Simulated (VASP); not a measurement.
CsCl:

```
Cs Cl
1.0
     0.00000    3.50210    3.50210
     3.50210    0.00000    3.50210
     3.50210    3.50210    0.00000
Cs Cl
1 1
Cartesian
  0.0000 0.0000 0.0000
  3.5021 3.5021 3.5021
```

Base run:

* Program: VASP 6.6.1
* Functional: PBE
* Potentials or basis: VASP PAW PBE potentials, release 64 (Cs_sv, Cl)
* Cutoff: 500 eV
* k mesh: 4 × 4 × 4
* Occupations: gaussian, width 0.01 eV
* Spin: no spin polarisation

Its results: band gap on the k mesh 4.92 eV (least direct gap 4.93 eV); pressure 0.4 GPa.

Question: The run is repeated on the same cell with these changes: functional from PBE to r2SCAN; cutoff from 500 eV to 550 eV; k mesh from 4 × 4 × 4 to 6 × 6 × 6. What comes out?

Answer: Band gap on the k mesh 5.47 eV (least direct gap 5.50 eV); pressure 0.0 GPa.

Several settings changed at once.

Caveats: spin-orbit coupling is left out, which moves the levels of the heavy elements; the PAW data sets were made with another functional, which shifts forces and pressure a little (at least some runs).

A k mesh can miss the band edges.

Wall times with 2 atoms in the input: PBE single point, 12 s; r2SCAN single point, 88 s. They ran on one MPI rank of Intel Xeon Platinum 8259CL (Skylake/Cascade Lake). Launch command: `mpirun -np 1 vasp_std > vasp.out`. The times give a sense of scale, and aren't a controlled comparison. The hosts were shared with other jobs, which can slow a run.
